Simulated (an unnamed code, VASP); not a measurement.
## NaF: VASP beside the unnamed code

File INCAR:

```
  ALGO = Normal
  EDIFF = 1E-8
  ENCUT = 520
  GGA = PE
  ISIF = 2
  ISMEAR = -1
  LASPH = True
  LCHARG = False
  LEFG = True
  LREAL = False
  LWAVE = False
  NBANDS = 22
  NELM = 100
  PREC = Accurate
  SIGMA = 0.03
```

Contents of KPOINTS:

```
k-points
0
Gamma
  11 11 6
```

POSCAR

```
NaF
1.0
    3.9415111329      0.0000000000      0.0000000000
   -1.9707555664      3.4134487704      0.0000000000
    0.0000000000      0.0000000000      4.6559002752
Na F
2 2
Direct
    0.3333333333      0.6666666667     -0.0620000373
    0.6666666667      0.3333333333      0.4379999627
    0.3333333333      0.6666666667      0.4380000373
    0.6666666667      0.3333333333      0.9380000373
```

Input for the unnamed code:

```yaml
crystal:
  lattice:
    - [3.9415111329, 0.0, 0.0]
    - [-1.9707555664, 3.4134487704, 0.0]
    - [0.0, 0.0, 4.6559002752]
  atoms:
    - { symbol: Na, position: [0.3333333333, 0.6666666667, -0.0620000373] }
    - { symbol: Na, position: [0.6666666667, 0.3333333333, 0.4379999627] }
    - { symbol: F, position: [0.3333333333, 0.6666666667, 0.4380000373] }
    - { symbol: F, position: [0.6666666667, 0.3333333333, 0.9380000373] }
kpoints:
  mp_grid: { grid: [11, 11, 6] }
  band_path:
    path:
      - [0.0, 0.0, 0.0]
      - [0.5, 0.0, 0.0]
      - [0.3333333333, 0.3333333333, 0.0]
      - [0.0, 0.0, 0.0]
      - [0.0, 0.0, 0.5]
      - [0.5, 0.0, 0.5]
      - [0.3333333333, 0.3333333333, 0.5]
      - [0.0, 0.0, 0.5]
      - [0.5, 0.0, 0.5]
    npoints: 8
scf:
  occupations: { method: fermi_dirac, width: 0.03 }
hamiltonian:
  xc: pbe
  pseudopotentials: { kind: paw }
output:
  forces: true
  stress: true
  eigenvalues: true
  efg: { contact_densities: true }
  populations: true
  bader: true
  dos: { projected: true, de: 0.2, e_range: [-14, 8] }
```

Alike in both runs: task electric field gradients; functional PBE; k mesh 11 × 11 × 6; occupations fermi-dirac, width 0.03 eV; no spin polarisation.

|  | VASP | unnamed code |
| --- | --- | --- |
| version | VASP 6.6.1 | unnamed code |
| potentials or method | VASP PAW PBE potentials, release 64 (Na_pv, F) | PAW with the unnamed code's default frozen-core files, scalar-relativistic |
| plane-wave cutoff (eV) | 520 | 420 |
| valence electrons in the cell | 28 | 32 |

```tsv
	VASP	unnamed code	unnamed code less VASP
gap on the k mesh at the Fermi level (eV)	5.48	5.50	+0.015
pressure (GPa)	-0.1	0.0	+0.09
size of Vzz on the site where it differs most (V/Å²)	2.7	2.5	-0.19
```

VASP's potentials hold 28 valence electrons a cell and the unnamed code's 32, so a difference there can come from the potentials and not from the codes.
